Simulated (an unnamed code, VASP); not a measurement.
## KZnF3: VASP beside the unnamed code

The input POSCAR:

```
KZnF3
1.0
    4.0500000000      0.0000000000      0.0000000000
    0.0000000000      4.0500000000      0.0000000000
    0.0000000000      0.0000000000      4.0500000000
K Zn F
1 1 3
Direct
    0.0000000000      0.0000000000      0.0000000000
    0.5000000000      0.5000000000      0.5000000000
    0.5000000000      0.5000000000      0.0000000000
    0.0000000000      0.5000000000      0.5000000000
    0.5000000000      0.0000000000      0.5000000000
```

The input INCAR.step1:

```
SYSTEM = KZnF3
ALGO = Normal ; EDIFF = 1E-4
ENCUT = 520 ; GGA = PE
ISMEAR = 0 ; LASPH = .True.
LCHARG = .False. ; LREAL = .False.
LWAVE = .True. ; NBANDS = 29
NELM = 80 ; PREC = Accurate
SIGMA = 0.05
```

INCAR.step2

```
SYSTEM = KZnF3
ALGO = Normal ; EDIFF = 1E-6
ENCUT = 520 ; ISIF = 2
ISMEAR = 0 ; ISTART = 1
LASPH = .True. ; LCHARG = .True.
LELF = .True. ; LMIXTAU = .True.
LREAL = .False. ; LVHAR = .True.
LWAVE = .False. ; METAGGA = R2SCAN
NBANDS = 29 ; NELM = 80
PREC = Accurate ; SIGMA = 0.05
```

File KPOINTS:

```
k-points
0
Gamma
  6 6 6
  0 0 0
```

Input for the unnamed code:

```yaml
crystal:
  lattice:
    - [4.05, 0.0, 0.0]
    - [0.0, 4.05, 0.0]
    - [0.0, 0.0, 4.05]
  atoms:
    - { symbol: K, position: [0.0, 0.0, 0.0] }
    - { symbol: Zn, position: [0.5, 0.5, 0.5] }
    - { symbol: F, position: [0.5, 0.5, 0.0] }
    - { symbol: F, position: [0.0, 0.5, 0.5] }
    - { symbol: F, position: [0.5, 0.0, 0.5] }
basis:
  ecutwfc: 500
kpoints:
  mp_grid: { grid: [6, 6, 6] }
hamiltonian:
  xc: r2scan
scf:
  occupations: { method: gaussian, width: 0.05 }
output:
  forces: true
  stress: true
  eigenvalues: true
```

Alike in both runs: task single point; functional r2SCAN; k mesh 6 × 6 × 6; occupations gaussian, width 0.05 eV; no spin polarisation.

|  | VASP | unnamed code |
| --- | --- | --- |
| version | VASP 6.6.1 | unnamed code |
| potentials or method | VASP PAW PBE potentials, release 64 (K_sv, Zn, F) | scalar-relativistic, plane waves, PAW |
| plane-wave cutoff (eV) | 520 | 500 |
| valence electrons in the cell | 42 | 42 |

|  | VASP | unnamed code | unnamed code less VASP |
| --- | --- | --- | --- |
| gap on the k mesh at the Fermi level (eV) | 4.58 | 4.63 | +0.051 |
| least direct gap on the mesh (eV) | 6.56 | 6.59 | +0.024 |
| pressure (GPa) | 0.0 | -0.2 | -0.26 |

VASP's potentials were made for PBE, not for r2SCAN.

Cost of the runs:

- unnamed code: 6.8 s of wall time on 1 thread of an Arm Neoverse V1, started by `dft run input.yaml --threads 1 --pin off --max-ram 2560MiB --backend cpu --events-out ev --progress --plain --runs-dir out`.

Each time is that of a single run on a shared host, so it is rough. A run may also have computed things that aren't shown. The unnamed code was a development build. These times show the scale of the cost.
